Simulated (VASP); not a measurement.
A run of VASP 6.6.1 is set up as follows.

INCAR

```
SYSTEM = Pd
ALGO = Normal ; EDIFF = 1E-6
ENCUT = 500 ; GGA = CA
GGA_COMPAT = .False. ; ISIF = 2
ISMEAR = -1 ; LASPH = .True.
LCHARG = .False. ; LREAL = .False.
LWAVE = .False. ; NBANDS = 17
NELM = 120 ; PREC = Accurate
SIGMA = 0.1
```

KPOINTS

```
k-points
0
Gamma
  13 13 13
  0 0 0
```

File POSCAR:

```
Pd
1.0
    0.0000000000      2.7319391812      2.7319391812
    2.7319391812      0.0000000000      2.7319391812
    2.7319391812      2.7319391812      0.0000000000
Pd
2
Direct
   -0.1250000000     -0.1250000000     -0.1250000000
    0.1250000000      0.1250000000      0.1250000000
```

Potentials or basis: VASP PAW LDA potentials, release 64 (Pd).

Command:

```console
$ cat potpaw_LDA.64/Pd/POTCAR > POTCAR
$ mpirun -np 1 vasp_std > vasp.out
```

Task: What does it give for the band gap on the k mesh?

Result: Zero (bands 10 and 11 overlap by 0.52 eV).

Task: What does it give for the pressure?

Result: 9.5 GPa.

Caveat: the cell stands under pressure.

Cost: the LDA single point behind this (2 atoms in its input) took 32 s (wall time) on one MPI rank of Intel Xeon (Emerald Rapids). The host was shared with other jobs, which can slow a run.
